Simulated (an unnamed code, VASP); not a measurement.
## One calculation of GaTe3O2, two programs

```
Ga Te O
1.0
     5.97161    0.00000    0.00000
     0.00000    5.97161    0.00000
     0.00000    0.00000    4.28641
Ga Te O
1 3 2
Cartesian
  0.0000 0.0000 2.7542
  2.9858 0.0000 2.7176
  0.0000 2.9858 2.7176
  2.9858 2.9858 2.0056
  2.9858 0.0000 0.3545
  0.0000 2.9858 0.3545
```

Alike in both runs: task relaxation of cell and atoms; functional PBE; k mesh 6 × 6 × 10; occupations gaussian, width 0.1 eV; no spin polarisation.

|  | VASP | unnamed code |
| --- | --- | --- |
| version | VASP 6.6.1 | unnamed code |
| potentials or method | VASP PAW PBE potentials, release 64 (Ga_d, Te, O) | scalar-relativistic, plane waves, PAW |
| plane-wave cutoff (eV) | 600 | 420 |
| valence electrons in the cell | 43 | 73 |

VASP gave:

| Quantity | Value |
| --- | --- |
| gap on the k mesh at the Fermi level, each at its own relaxed structure (eV) | none |
| relaxed volume (Å³/atom) | 25.29 |
| relaxed length of the cell vector where the two differ most in proportion (Å) | 4.174 |

**Question.** Estimate the unnamed code's values.

**Answer.** gap on the k mesh at the Fermi level, each at its own relaxed structure (eV): none; relaxed volume (Å³/atom): 25.50; relaxed length of the cell vector where the two differ most in proportion (Å): 4.261.

A gap of «none» marks a metal or a gap that the smearing closes. VASP's potentials hold 43 valence electrons a cell and the unnamed code's 73, so a difference there can come from the potentials and not from the codes.

Spin-orbit coupling is off throughout.

Cost of the runs:

|  | VASP | unnamed code |
| --- | --- | --- |
| wall time | not given | 9.9 min |
| run on | 1 core | 1 thread |
| processor | Intel Xeon 6975P-C (Granite Rapids) | Intel Xeon at 2.5 GHz (Skylake/Cascade Lake) |
| launch command | `mpirun -np 1 vasp_std > vasp.out` | `dft run input.yaml --threads 1 --pin off --max-ram 2560MiB --backend cpu --events-out ev --progress --plain --runs-dir out` |

Each time is that of a single run on a host shared with other jobs, which can slow it. The unnamed code's time covers its whole relaxation, of 9 steps. The unnamed code was a development build. These times show the scale of the cost.
